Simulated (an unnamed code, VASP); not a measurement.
## Two plane-wave programs on Mg16O15

```
CELL_PARAMETERS angstrom
-4.25438 4.25438 4.25438
4.25438 -4.25438 4.25438
4.25438 4.25438 -4.25438
ATOMIC_POSITIONS crystal
Mg 0.00022 0.99629 0.99629
Mg 0.00029 0.25026 0.75020
Mg 0.00027 0.50419 0.50410
Mg 0.00027 0.75025 0.25017
Mg 0.25033 0.00023 0.75020
Mg 0.25430 0.25029 0.50422
Mg 0.25445 0.50439 0.25026
Mg 0.25039 0.75031 0.00020
Mg 0.50037 0.00031 0.50025
Mg 0.50032 0.25032 0.25024
Mg 0.50035 0.50022 0.00021
Mg 0.50032 0.75022 0.75017
Mg 0.74646 0.99632 0.25013
Mg 0.74643 0.25025 0.99630
Mg 0.75040 0.50028 0.75024
Mg 0.75039 0.75036 0.50022
O 0.00043 0.00059 0.49996
O 0.49969 0.49995 0.49990
O 0.00036 0.49996 0.00052
O 0.00026 0.75028 0.75020
O 0.24996 0.00053 0.25019
O 0.24997 0.25027 0.00049
O 0.24989 0.49986 0.74950
O 0.24993 0.74954 0.49980
O 0.50075 0.00047 0.00037
O 0.50036 0.25023 0.75025
O 0.50041 0.75033 0.25022
O 0.75060 0.00054 0.75077
O 0.75063 0.25025 0.49991
O 0.75066 0.49999 0.25024
O 0.75057 0.75076 0.00047
```

Alike in both runs: functional PBE; k mesh 1 × 1 × 1; occupations fermi-dirac, width 0.01 eV; no spin polarisation.

The unnamed code relaxed the structure, and its values are those at the end. VASP's run is a single point on that final structure, the one shown.

|  | VASP | unnamed code |
| --- | --- | --- |
| version | VASP 6.6.1 | unnamed code |
| potentials or method | VASP PAW PBE potentials, release 64 (Mg, O), cutoff 520 eV | plane-wave PAW DFT |
| valence electrons in the cell | 122 | 250 |

```csv
,VASP,unnamed code,unnamed code less VASP
rms of the force components (eV/Å),0.005,0.003,-0.0020
```

The functional is the same, so the differences come from potentials, cutoffs and numerics. VASP's potentials hold 122 valence electrons a cell and the unnamed code's 250, so a difference there can come from the potentials and not from the codes.

Cost of the runs:

|  | unnamed code | VASP |
| --- | --- | --- |
| wall time | 1.8 s | not given |
| run on | 8 threads | 1 core |
| processor | Intel Xeon 6975P-C (Granite Rapids) | Intel Xeon Platinum 8488C (Sapphire Rapids) |
| launch command | `dft run input.yaml --threads 8 --pin off --max-ram 19783MiB --backend cpu --events-out ev --progress --plain --runs-dir out` | `mpirun -np 1 vasp_gam > vasp.out` |

Each time is that of a single run on a shared host, so it is rough. The unnamed code's time covers its whole relaxation, of 4 steps. The unnamed code was a development build.
